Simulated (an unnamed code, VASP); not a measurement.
## Ga27AsP26: VASP beside the unnamed code

```
Ga As P
1.0
     0.00000    8.17575    8.17575
     8.17575    0.00000    8.17575
     8.17575    8.17575    0.00000
Ga As P
27 1 26
Direct
  0.99788 0.99788 0.99788
  0.99788 0.99788 0.33969
  0.99993 0.99993 0.66674
  0.99788 0.33969 0.99788
  0.99987 0.33341 0.33341
  0.99987 0.33341 0.66665
  0.99993 0.66674 0.99993
  0.99987 0.66665 0.33341
  0.99993 0.66674 0.66674
  0.33969 0.99788 0.99788
  0.33341 0.99987 0.33341
  0.33341 0.99987 0.66665
  0.33341 0.33341 0.99987
  0.33333 0.33333 0.33333
  0.33341 0.33341 0.66665
  0.33341 0.66665 0.99987
  0.33341 0.66665 0.33341
  0.33333 0.66667 0.66667
  0.66674 0.99993 0.99993
  0.66665 0.99987 0.33341
  0.66674 0.99993 0.66674
  0.66665 0.33341 0.99987
  0.66665 0.33341 0.33341
  0.66667 0.33333 0.66667
  0.66674 0.66674 0.99993
  0.66667 0.66667 0.33333
  0.66667 0.66667 0.66667
  0.08333 0.08333 0.08333
  0.08345 0.08345 0.41757
  0.08345 0.08345 0.74887
  0.08345 0.41757 0.08345
  0.08329 0.41668 0.41668
  0.08345 0.41757 0.74887
  0.08345 0.74887 0.08345
  0.08345 0.74887 0.41757
  0.08327 0.75002 0.75002
  0.41757 0.08345 0.08345
  0.41668 0.08329 0.41668
  0.41757 0.08345 0.74887
  0.41668 0.41668 0.08329
  0.41668 0.41668 0.41668
  0.41671 0.41671 0.74996
  0.41757 0.74887 0.08345
  0.41671 0.74996 0.41671
  0.41671 0.74996 0.74996
  0.74887 0.08345 0.08345
  0.74887 0.08345 0.41757
  0.75002 0.08327 0.75002
  0.74887 0.41757 0.08345
  0.74996 0.41671 0.41671
  0.74996 0.41671 0.74996
  0.75002 0.75002 0.08327
  0.74996 0.74996 0.41671
  0.75002 0.75002 0.75002
```

Alike in both runs: functional PBE; k mesh 3 × 3 × 3; occupations fermi-dirac, width 0.01 eV; no spin polarisation.

The unnamed code relaxed the structure, and its values are those at the end. VASP's run is a single point on that final structure, the one shown.

|  | VASP | unnamed code |
| --- | --- | --- |
| version | VASP 6.6.1 | unnamed code |
| potentials or method | VASP PAW PBE potentials, release 64 (Ga_d, As, P) | plane-wave PAW, scalar-relativistic |
| plane-wave cutoff (eV) | 520 | 420 |
| valence electrons in the cell | 486 | 496 |

The unnamed code gave:

```
gap on the k mesh at the Fermi level (eV) : 1.58
pressure (GPa)                            : 2.9
rms of the force components (eV/Å)        : 0.005
```

**Question.** What did VASP give for the same quantities?

**Answer.** gap on the k mesh at the Fermi level (eV): 1.57; pressure (GPa): 2.9; rms of the force components (eV/Å): 0.006.

VASP's potentials hold 486 valence electrons a cell and the unnamed code's 496, so a difference there can come from the potentials and not from the codes. The unnamed code's warnings: stress scf threshold loose.

Time and hardware:

|  | VASP | unnamed code |
| --- | --- | --- |
| wall time | not given | 79 s |
| run on | 1 MPI rank | 4 threads |
| processor | AMD EPYC 7R13 (Zen 3) | Intel Xeon 6975P-C (Granite Rapids) |
| GPUs | 1 NVIDIA H100 GPU | none |
| launch command | `mpirun -np 1 vasp_std > vasp.out` | `dft run input.yaml --threads 4 --pin off --max-ram 8192MiB --backend cpu --events-out ev --progress --plain --runs-dir out` |

Each time is that of a single run on a shared host, so it is rough. The unnamed code's time covers its whole relaxation, of 3 steps. The unnamed code was a development build. These times show the scale of the cost.
